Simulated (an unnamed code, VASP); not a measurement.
Al2Cu3 in VASP and in the unnamed code

```
Al Cu
1.0
     2.08396    1.20317    4.33198
    -2.08396    1.20317    4.33198
     0.00000   -2.40635    4.33198
Al Cu
2 3
Direct
  0.89700 0.89700 0.89700
  0.10300 0.10300 0.10300
  0.30144 0.30144 0.30144
  0.69856 0.69856 0.69856
  0.50000 0.50000 0.50000
```

Alike in both runs: functional PBE; k mesh 12 × 12 × 12; occupations gaussian, width 0.1 eV; no spin polarisation.

The unnamed code relaxed the structure, and its values are those at the end. VASP's run is a single point on that final structure, the one shown.

```csv
,VASP,unnamed code
version,VASP 6.6.1,unnamed code
potentials or method,"VASP PAW PBE potentials, release 64 (Al, Cu)","scalar-relativistic, plane waves, PAW"
plane-wave cutoff (eV),520,420
valence electrons in the cell,39,63
```

```csv
,VASP,unnamed code,unnamed code less VASP
gap on the k mesh at the Fermi level (eV),none,none,-
pressure (GPa),0.2,0.0,-0.22
```

A gap of «none» marks a metal or a gap that the smearing closes. The functional is the same, so the differences come from potentials, cutoffs and numerics. VASP's potentials hold 39 valence electrons a cell and the unnamed code's 63, so a difference there can come from the potentials and not from the codes.

How long it took:

|  | VASP | unnamed code |
| --- | --- | --- |
| wall time | not given | 23 s |
| run on | 1 core | 1 thread |
| processor | Intel Xeon Platinum 8488C (Sapphire Rapids) | Intel Xeon Gold 6455B (Sapphire Rapids) |
| launch command | `mpirun -np 1 vasp_std > vasp.out` | `dft run input.yaml --threads 1 --pin off --max-ram 3072MiB --backend cpu --events-out ev --progress --plain --runs-dir out` |

Each time is that of a single run on a host shared with other jobs, which can slow it. The unnamed code's time covers its whole relaxation, of 2 steps. The unnamed code was a development build.
